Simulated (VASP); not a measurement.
# TiB4 (Pmmm) in VASP: notebook

Runs on TiB4. Level: PBE. Tasks: single point.

Program: VASP 6.6.1. These are calculated values, not measurements. Logs are shortened: lines on timing, memory, paths and dates and some standing lists are left out, and cuts for length are marked.

## (1) The cell of the first run

The structure is orthorhombic, space group Pmmm (No. 47). Conventional cell: a = 3.016 Å, b = 3.200 Å, c = 5.106 Å, α = 90.00°, β = 90.00°, γ = 90.00°. Within 3.2 Å of Ti (site symmetry mmm) lie 12 B at 2.35 to 2.37 Å and 4 Ti at 3.02 to 3.20 Å. Within 2.4 Å of B (site symmetry mm2) lie 3 B at 1.72 to 1.78 Å and 4 Ti at 2.37 Å. Within 2.2 Å of B (site symmetry mm2) lie 3 B at 1.66 to 1.72 Å.

## (2) Single point, PBE

File INCAR:

```
SYSTEM = TiB4
PREC = Accurate
ENCUT = 520
EDIFF = 1E-7
ISMEAR = 0
SIGMA = 0.1
LREAL = .False.
LASPH = .True.
NELM = 100
ALGO = Normal
ISIF = 2
LWAVE = .False.
LCHARG = .False.
GGA = PE
NBANDS = 20
```

File KPOINTS:

```
regular mesh
0
Gamma
  12 12 8
  0 0 0
```

File POSCAR:

```
TiB4
1.0
    3.0158438208      0.0000000000      0.0000000000
    0.0000000000      3.1997312474      0.0000000000
    0.0000000000      0.0000000000      5.1058469900
Ti B
1 4
Direct
    0.0000000000      0.5000000000      0.0000000000
    0.5000000000      0.0000000000      0.8258627176
    0.0000000000      0.0000000000      0.3377362265
    0.0000000000      0.0000000000      0.6622637735
    0.5000000000      0.0000000000      0.1741372824
```

Potentials or basis: VASP PAW PBE potentials, release 64 (Ti_sv, B).

Launch:

```sh
> cat potpaw_PBE.64/Ti_sv/POTCAR potpaw_PBE.64/B/POTCAR > POTCAR
> mpirun -np 1 vasp_std > vasp.out
```

OUTCAR:

```text
SYSTEM = TiB4
   PREC = Accurate
   ENCUT = 520
   EDIFF = 1E-7
   ISMEAR = 0
   LREAL = .False.
   LASPH = .True.
   NELM = 100
   ISIF = 2
   GGA = PE

 ion  position               nearest neighbor table
   1  0.000  0.500  0.000-   3 2.35   4 2.35   3 2.35   4 2.35   2 2.37   2 2.37   5 2.37   5 2.37
                             2 2.37   5 2.37   2 2.37   5 2.37
   2  0.500  0.000  0.826-   4 1.72   4 1.72   5 1.78   1 2.37   1 2.37   1 2.37   1 2.37
   3  0.000  0.000  0.338-   4 1.66   5 1.72   5 1.72   1 2.35   1 2.35
   4  0.000  0.000  0.662-   3 1.66   2 1.72   2 1.72   1 2.35   1 2.35
   5  0.500  0.000  0.174-   3 1.72   3 1.72   2 1.78   1 2.37   1 2.37   1 2.37   1 2.37

  LATTYP: Found a simple orthorhombic cell.
 ALAT       =     3.0158438208
 B/A-ratio  =     1.0609737896
 C/A-ratio  =     1.6930077595

  Lattice vectors:

 A1 = (   3.0158438208,   0.0000000000,   0.0000000000)
 A2 = (   0.0000000000,   3.1997312474,   0.0000000000)
 A3 = (   0.0000000000,   0.0000000000,   5.1058469900)

Analysis of symmetry for initial positions (statically):
=====================================================================
 Subroutine PRICEL returns:
 Original cell was already a primitive cell.

 Routine SETGRP: Setting up the symmetry group for a
 simple orthorhombic supercell.

 Subroutine GETGRP returns: Found  8 space group operations
 (whereof  8 operations were pure point group operations)
 out of a pool of  8 trial point group operations.

The static configuration has the point symmetry D_2h.

Analysis of symmetry for dynamics (positions and initial velocities):
=====================================================================
 Subroutine PRICEL returns:
 Original cell was already a primitive cell.

 Routine SETGRP: Setting up the symmetry group for a
 simple orthorhombic supercell.

 Subroutine GETGRP returns: Found  8 space group operations
 (whereof  8 operations were pure point group operations)
 out of a pool of  8 trial point group operations.

The dynamic configuration has the point symmetry D_2h.

 Subroutine INISYM returns: Found  8 space group operations
 (whereof  8 operations are pure point group operations),
 and found     1 'primitive' translations

----------------------------------------------------------------------------------------

                                     Primitive cell

  volume of cell :      49.2709

  direct lattice vectors                    reciprocal lattice vectors
     3.015843821  0.000000000  0.000000000     0.331582157  0.000000000  0.000000000
     0.000000000  3.199731247  0.000000000     0.000000000  0.312526248  0.000000000
     0.000000000  0.000000000  5.105846990     0.000000000  0.000000000  0.195853891

  length of vectors
     3.015843821  3.199731247  5.105846990     0.331582157  0.312526248  0.195853891

  position of ions in fractional coordinates (direct lattice)
     0.000000000  0.500000000  0.000000000
     0.500000000  0.000000000  0.825862718
     0.000000000  0.000000000  0.337736226
     0.000000000  0.000000000  0.662263774
     0.500000000  0.000000000  0.174137282

  ion indices of the primitive-cell ions
   primitive index   ion index
                 1           1
                 2           2
                 3           3
                 4           4
                 5           5

----------------------------------------------------------------------------------------

 KPOINTS: regular mesh

Automatic generation of k-mesh.
 Grid dimensions read from file:
 generate k-points for:   12   12    8

 Generating k-lattice:

  Cartesian coordinates                     Fractional coordinates (reciprocal lattice)
     0.027631846  0.000000000  0.000000000     0.083333333  0.000000000  0.000000000
     0.000000000  0.026043854  0.000000000     0.000000000  0.083333333  0.000000000
     0.000000000  0.000000000  0.024481736     0.000000000  0.000000000  0.125000000

  Length of vectors
     0.027631846  0.026043854  0.024481736

  Shift w.r.t. Gamma in fractional coordinates (k-lattice)
     0.000000000  0.000000000  0.000000000

 Subroutine IBZKPT returns following result:
 ===========================================

 Found    245 irreducible k-points:

 Following reciprocal coordinates:
            Coordinates               Weight
  0.000000  0.000000  0.000000      1.000000
  0.083333  0.000000  0.000000      2.000000
  0.166667  0.000000  0.000000      2.000000
  0.250000  0.000000  0.000000      2.000000
  0.333333  0.000000  0.000000      2.000000
  0.416667  0.000000  0.000000      2.000000
[... 16 lines left out ...]
  0.083333  0.250000  0.000000      4.000000
  0.166667  0.250000  0.000000      4.000000
 [... further k-points ...]
   k-points           NKPTS =    245   k-points in BZ     NKDIM =    245   number of bands    NBANDS=     20
   number of dos      NEDOS =    301   number of ions     NIONS =      5
   total plane-waves  NPLWV =  23040
   dimension x,y,z NGX =    24 NGY =   24 NGZ =   40
   dimension x,y,z NGXF=    48 NGYF=   48 NGZF=   80
   ions per type =               1   4
   NGX,Y,Z   is equivalent  to a cutoff of  13.23, 12.47, 13.02 a.u.
   NGXF,Y,Z  is equivalent  to a cutoff of  26.46, 24.94, 26.05 a.u.
 SYSTEM =  TiB4
   PREC   = accura    normal or accurate (medium, high low for compatibility)
   ISTART =      0    job   : 0-new  1-cont  2-samecut
   ICHARG =      2    charge: 1-file 2-atom 10-const
   ISPIN  =      1    spin polarized calculation?
   LNONCOLLINEAR =      F non collinear calculations
   LSORBIT =      F    spin-orbit coupling
   LASPH  =      T    aspherical Exc in radial PAW
   ENCUT  =  520.0 eV  38.22 Ry    6.18 a.u.   5.61  5.95  9.49*2*pi/ulx,y,z
   NELM   =    100;   NELMIN=  2; NELMDL= -5     # of ELM steps
   EDIFF  = 0.1E-06   stopping-criterion for ELM
   LREAL  =      F    real-space projection
   EDIFFG = 0.1E-05   stopping-criterion for IOM
   NSW    =      0    number of steps for IOM
   IBRION =     -1    ionic relax: 0-MD 1-quasi-New 2-CG
   NFREE  =      0    steps in history (QN), initial steepest desc. (CG)
   ISIF   =      2    stress and relaxation
   ISYM   =      2    0-nonsym 1-usesym 2-fastsym
   POTIM  = 0.5000    time-step for ionic-motion
   TEBEG  =    0.0;   TEEND  =   0.0 temperature during run
   PSTRESS=    0.0 pullay stress
   NELECT =      24.0000    total number of electrons
   NUPDOWN=      -1.0000    fix difference up-down
   EMIN   =  10.00;   EMAX   =-10.00  energy-range for DOS
   EFERMI =   0.00;   METHOD = LEGACY
   ISMEAR =     0;   SIGMA  =   0.10  broadening in eV -4-tet -1-fermi 0-gaus
   EFERMI_NEDOS =   21; number of points for ismear=-14 and -15
   IALGO  =     38    algorithm
   IMIX   =      4    mixing-type and parameters
     AMIX     =   0.40;   BMIX     =  1.00
     AMIX_MAG =   1.60;   BMIX_MAG =  1.00
  volume/ion in A,a.u.               =       9.85        66.50
  Fermi-wavevector in a.u.,A,eV,Ry     =   1.288097  2.434150 22.574699  1.659194
  Thomas-Fermi vector in A             =   2.420071
   LORBIT       =      0    0 simple, 1 ext, 2 COOP (PROOUT), +10 PAW based schemes
   GGA     = PE    functional components
   LHFCALC =     F    Hartree Fock is set to
   AEXX    =    0.0000 exact exchange contribution
   IVDW    =     0    specifies the selected vdW correction
   LEPSILON=     F    determine dielectric tensor
   LRPA    =     F    only Hartree local field effects (RPA)
 non-spin polarized calculation
 Gauss-broadening in eV      SIGMA  =   0.10
  energy-cutoff  :      520.00
  volume of cell :       49.27
 maximum number of plane-waves:      1348
 NGX is ok and might be reduce to    24

 number of electron      24.0000000 magnetization

 Free energy of the ion-electron system (eV)
  ---------------------------------------------------
  ext. energy  EPLUGINS =         0.00000000
  ---------------------------------------------------
  free energy    TOTEN  =       -35.12883055 eV

  energy without entropy =      -35.12161567  energy(sigma->0) =      -35.12522311

 E-fermi :   5.1773     XC(G=0): -11.1925

 val. band max:        5.1727862295   @ k =   0.5000   0.5000   0.5000
 cond. band min:       5.1800685374   @ k =   0.3333   0.1667   0.2500
 fundamental gap:      0.0072823079
 Fermi energy:         5.1773179134

 k-point     1 :       0.0000    0.0000    0.0000
  band No.  band energies     occupation
      1     -51.3115      2.00000
      2     -27.6251      2.00000
      3     -27.6067      2.00000
      4     -27.3365      2.00000
      5      -6.5479      2.00000
      6      -2.2144      2.00000
[... 12 lines left out ...]
     19      13.2252      0.00000
     20      13.3351      0.00000

 k-point     2 :       0.0833    0.0000    0.0000
  band No.  band energies     occupation
      1     -51.3096      2.00000
      2     -27.6228      2.00000
      3     -27.6046      2.00000
      4     -27.3557      2.00000
      5      -6.4514      2.00000
      6      -2.1509      2.00000
[... 12 lines left out ...]
     19      13.6040      0.00000
     20      13.6890      0.00000

 k-point     3 :       0.1667    0.0000    0.0000
  band No.  band energies     occupation
      1     -51.3046      2.00000
      2     -27.6166      2.00000
      3     -27.5990      2.00000
      4     -27.4078      2.00000
      5      -6.1652      2.00000
      6      -1.9599      2.00000
[... 12 lines left out ...]
     19      14.1048      0.00000
     20      14.5832      0.00000

 k-point     4 :       0.2500    0.0000    0.0000
  band No.  band energies     occupation
      1     -51.2976      2.00000
      2     -27.6081      2.00000
      3     -27.5914      2.00000
      4     -27.4783      2.00000
      5      -5.6992      2.00000
      6      -1.6406      2.00000
[... 429 lines left out ...]
 k-point    23 :       0.0833    0.2500    0.0000
  band No.  band energies     occupation
      1     -51.3019      2.00000
      2     -27.7208      2.00000
      3     -27.5921      2.00000
      4     -27.3454      2.00000
      5      -5.7650      2.00000
      6      -2.1733      2.00000
[... 12 lines left out ...]
     19      13.8476      0.00000
     20      14.6204      0.00000

 k-point    24 :       0.1667    0.2500    0.0000
  band No.  band energies     occupation
      1     -51.2969      2.00000
      2     -27.7135      2.00000
      3     -27.5865      2.00000
      4     -27.3964      2.00000
      5      -5.5145      2.00000
      6      -1.9779      2.00000
[... 12 lines left out ...]
     19      14.6049      0.00000
     20      14.7849      0.00000

 [... further k-points ...]
[... 5 lines left out ...]
  --------------------------------------------------------------------------------------
  -------------------------------------------------------------------------------------
  Total        0.0329522      0.0119675      0.0202528      0.0000000      0.0000000      0.0000000
  in kB        1.0715310      0.3891566      0.6585743      0.0000000      0.0000000      0.0000000
  external PRESSURE =       0.7064206 kB  Pullay stress =       0.0000000 kB

 VOLUME and BASIS-vectors are now :
 -----------------------------------------------------------------------------
  energy-cutoff  :      520.00
  volume of cell :       49.27
      direct lattice vectors                 reciprocal lattice vectors
     3.015843821  0.000000000  0.000000000     0.331582157  0.000000000  0.000000000
     0.000000000  3.199731247  0.000000000     0.000000000  0.312526248  0.000000000
     0.000000000  0.000000000  5.105846990     0.000000000  0.000000000  0.195853891

 POSITION                                       TOTAL-FORCE (eV/Angst)
 -----------------------------------------------------------------------------------
      0.00000      1.59987      0.00000        -0.000000      0.000000     -0.000000
      1.50792      0.00000      4.21673        -0.000000      0.000000      0.001581
      0.00000      0.00000      1.72443        -0.000000      0.000000      0.006944
      0.00000      0.00000      3.38142        -0.000000      0.000000     -0.006944
      1.50792      0.00000      0.88912         0.000000     -0.000000     -0.001581
 -----------------------------------------------------------------------------------
    total drift:                                0.000000      0.000000     -0.000000

  FREE ENERGIE OF THE ION-ELECTRON SYSTEM (eV)
  ---------------------------------------------------
  free  energy   TOTEN  =       -35.1288305450 eV

  energy  without entropy=      -35.1216156743  energy(sigma->0) =      -35.12522311
```

It took 4.8 min on 1 thread of Intel Xeon Platinum 8488C (Sapphire Rapids), shared host; peak memory 0.32 GiB.

What came out:

- Free energy: -35.1288 eV
- Pressure: 0.1 GPa
- Largest force: 0.007 eV/Å
- Band gap on the k mesh: zero (bands 12 and 13 overlap by 2.60 eV)

Forces in eV/Å, atoms in the order of the input:
```
Ti   0.000  0.000  0.000
B    0.000  0.000  0.002
B    0.000  0.000  0.007
B    0.000  0.000 -0.007
B    0.000  0.000 -0.002
```

## (3) Single point, PBE, collinear spin

This run uses another cell than the first one, of 9.88 Å³/atom.

File INCAR:

```
SYSTEM = TiB4
PREC = Accurate ; ENCUT = 520
EDIFF = 1E-6 ; ISMEAR = 0
SIGMA = 0.1 ; LREAL = .False.
LASPH = .True. ; NELM = 150
ALGO = Normal ; ISIF = 2
LWAVE = .False. ; LCHARG = .False.
ISPIN = 2 ; MAGMOM = 1 0 0 0 0
LORBIT = 11 ; LMAXMIX = 4
GGA = PE ; NBANDS = 24
```

File KPOINTS:

```
regular mesh
0
Gamma
  6 6 4
  0 0 0
```

File POSCAR:

```
TiB4
1.0
    3.0085196959      0.0000000000      0.0000000000
    0.0000000000      3.2116023005      0.0000000000
    0.0000000000      0.0000000000      5.1112937180
Ti B
1 4
Direct
    0.0000000000      0.5000000000      0.0000000000
    0.5000000000      0.0000000000      0.8261539041
    0.0000000000      0.0000000000      0.3370574441
    0.0000000000      0.0000000000      0.6629425559
    0.5000000000      0.0000000000      0.1738460959
```

Potentials or basis: VASP PAW PBE potentials, release 64 (Ti_sv, B).

Launch:

```sh
> cat potpaw_PBE.64/Ti_sv/POTCAR potpaw_PBE.64/B/POTCAR > POTCAR
> mpirun -np 1 vasp_std > vasp.out
```

Run time: 2.4 min. Hardware: 1 thread of Intel Xeon Platinum 8488C (Sapphire Rapids), shared host; peak memory 0.22 GiB.

The run converged. Its results:

* Free energy: -35.1134 eV
* Pressure: 0.1 GPa
* Largest force: 0.023 eV/Å
* Band gap on the k mesh: zero (filled and empty bands overlap)
* Net moment: 0.00 μB per cell
* Valence electrons inside the program's atomic spheres: Ti 10.35; B 1.98, 1.95 (each value once)

Forces in eV/Å, atoms in the order of the input:
```
Ti   0.000  0.000  0.000
B    0.000  0.000 -0.023
B    0.000  0.000 -0.004
B    0.000  0.000  0.004
B    0.000  0.000  0.023
```

Stress tensor (GPa, compression positive):
```
 0.12  0.00  0.00
 0.00 -0.03  0.00
 0.00  0.00  0.13
```

Levels at points of the mesh, in eV from the Fermi level:
Spin up:
| k point | band 9 | band 10 | band 11 | band 12 | band 13 | band 14 | band 15 | band 16 |
| --- | --- | --- | --- | --- | --- | --- | --- | --- |
| (0.00, 0.00, 0.00) | -1.43 | -0.86 | -0.54 | -0.39 | 0.61 | 2.22 | 3.57 | 4.29 |
| (0.50, 0.00, 0.00) | -4.07 | -3.39 | -1.68 | 0.53 | 1.47 | 2.44 | 2.75 | 3.72 |
| (0.00, 0.50, 0.00) | -2.72 | -1.38 | -1.11 | 1.16 | 1.50 | 2.30 | 2.66 | 2.99 |
| (0.50, 0.50, 0.00) | -3.32 | -2.73 | -2.03 | -1.81 | -1.36 | 2.80 | 3.02 | 4.02 |
| (0.00, 0.00, 0.50) | -1.55 | -1.30 | -0.92 | -0.78 | 0.40 | 2.22 | 3.40 | 3.53 |
| (0.50, 0.00, 0.50) | -1.65 | -1.49 | -1.05 | -0.05 | 0.36 | 1.24 | 3.62 | 5.29 |
| (0.00, 0.50, 0.50) | -2.86 | -2.31 | -1.67 | -0.21 | -0.18 | 2.27 | 2.67 | 4.06 |
| (0.50, 0.50, 0.50) | -2.32 | -1.66 | -1.53 | -0.90 | -0.77 | -0.02 | 3.07 | 4.96 |
Spin down:
| k point | band 8 | band 9 | band 10 | band 11 | band 12 | band 13 | band 14 | band 15 | band 16 | band 17 |
| --- | --- | --- | --- | --- | --- | --- | --- | --- | --- | --- |
| (0.00, 0.00, 0.00) | -1.67 | -1.43 | -0.86 | -0.54 | -0.39 | 0.61 | 2.22 | 3.57 | 4.29 | 5.67 |
| (0.50, 0.00, 0.00) | -5.03 | -4.07 | -3.39 | -1.68 | 0.53 | 1.47 | 2.44 | 2.75 | 3.72 | 5.68 |
| (0.00, 0.50, 0.00) | -5.47 | -2.72 | -1.38 | -1.11 | 1.16 | 1.50 | 2.30 | 2.66 | 2.99 | 3.27 |
| (0.50, 0.50, 0.00) | -3.54 | -3.32 | -2.73 | -2.03 | -1.81 | -1.36 | 2.80 | 3.02 | 4.02 | 4.71 |
| (0.00, 0.00, 0.50) | -2.19 | -1.55 | -1.30 | -0.92 | -0.78 | 0.40 | 2.22 | 3.40 | 3.53 | 4.80 |
| (0.50, 0.00, 0.50) | -6.77 | -1.65 | -1.49 | -1.05 | -0.05 | 0.36 | 1.24 | 3.62 | 5.29 | 5.49 |
| (0.00, 0.50, 0.50) | -3.47 | -2.86 | -2.31 | -1.67 | -0.21 | -0.18 | 2.27 | 2.67 | 4.06 | 4.48 |
| (0.50, 0.50, 0.50) | -5.49 | -2.32 | -1.66 | -1.53 | -0.90 | -0.77 | -0.02 | 3.07 | 4.96 | 5.23 |

The gap in the log of VASP goes by the Fermi energy; the results here count the filled bands.